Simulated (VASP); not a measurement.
Here is a VASP 6.6.1 calculation.

File INCAR:

```
PREC = Accurate
ENCUT = 500
EDIFF = 1E-6
ISMEAR = 0
SIGMA = 0.1
LREAL = F
LASPH = T
NELM = 120
ALGO = Normal
ISIF = 2
LWAVE = F
LCHARG = F
GGA = PS
NBANDS = 12
GGA_COMPAT = F
```

KPOINTS

```
regular mesh
0
Gamma
  9 9 9
```

Contents of POSCAR:

```
Zn
1.0
    1.4831705350      0.8563089077      1.9152613313
   -1.4831705350      0.8563089077      1.9152613313
    0.0000000000     -1.7126178152      1.9152613313
Zn
1
Direct
    0.0000000000      0.0000000000      0.0000000000
```

Potentials or basis: VASP PAW PBE potentials, release 64 (Zn).

The run is started by

```bash
$ cat potpaw_PBE.64/Zn/POTCAR > POTCAR
$ mpirun -np 1 vasp_std > vasp.out
```

**Question.** Estimate the pressure.

**Answer.** 2.2 GPa.

**Question.** Estimate the band gap on the k mesh.

**Answer.** Zero (bands 6 and 7 overlap by 3.25 eV).

Stress tensor (GPa, compression positive):
```
-2.18  0.00  0.00
 0.00 -2.18  0.00
 0.00  0.00 10.83
```

Caveat: the stress differs along the axes, from -2 to 11 GPa; the PAW data sets were made with another functional, which shifts forces and pressure a little.

Cost: the PBEsol single point behind this took 14 s of wall time on one MPI rank of Intel Xeon (Emerald Rapids). The host was shared with other jobs, which can slow a run.
